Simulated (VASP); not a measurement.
Wanted: the native input for a VASP 6.6.1 run.

- Task: relaxation of cell and atoms
- Functional: PBE
- Potentials or basis: VASP PAW PBE potentials, release 64 (Nb_sv)
- Cutoff: 500 eV
- k mesh: 18 × 18 × 18
- Occupations: gaussian, width 0.1 eV
- Spin: no spin polarisation
- Dipole correction: no
- Further INCAR settings: ALGO = Normal; EDIFF = 1e-07; IBRION = 2; EDIFFG = -0.003; NSW = 50; ISIF = 3

The structure of Nb lies in POSCAR:

```
Nb
1.0
   -1.6621802568      1.6621802568      1.6621802568
    1.6621802568     -1.6621802568      1.6621802568
    1.6621802568      1.6621802568     -1.6621802568
Nb
1
Direct
    0.0000000000      0.0000000000      0.0000000000
```

These files were run (other wordings do the same):

INCAR

```
SYSTEM = Nb
PREC = Accurate ; ENCUT = 500
EDIFF = 1E-7 ; ISMEAR = 0
SIGMA = 0.1 ; LREAL = .FALSE.
LASPH = .TRUE. ; NELM = 120
ALGO = Normal ; ISIF = 3
LWAVE = .FALSE. ; LCHARG = .FALSE.
GGA = PE ; IBRION = 2
NSW = 50 ; EDIFFG = -0.003
GGA_COMPAT = .FALSE. ; NELMIN = 4
```

KPOINTS

```
regular mesh
0
G
  18 18 18
  0 0 0
```

Potentials or basis: VASP PAW PBE potentials, release 64 (Nb_sv).

The run is started by

```sh
$ cat potpaw_PBE.64/Nb_sv/POTCAR > POTCAR
$ mpirun -np 1 vasp_std > vasp.out
```

Results of the run:

```
Relaxed volume                        : 18.11 Å³/atom
Relaxed cell                          : a = 2.866 Å, b = 2.866 Å, c = 2.866 Å, α = 109.47°, β = 109.47°, γ = 109.47°
Space group after relaxing (to 0.1 Å) : Im-3m (No. 229)
Energy gained by relaxing             : 1.9 meV/atom
Ionic steps                           : 3
Pressure after relaxing               : 0.0 GPa
Band gap on the k mesh                : zero (an odd number of electrons rules out a gap without spin polarisation)
```

Run time: 79 s on 1 thread of Intel(R) Xeon(R) Processor (Emerald Rapids), on a shared host, peak memory 0.17 GiB.
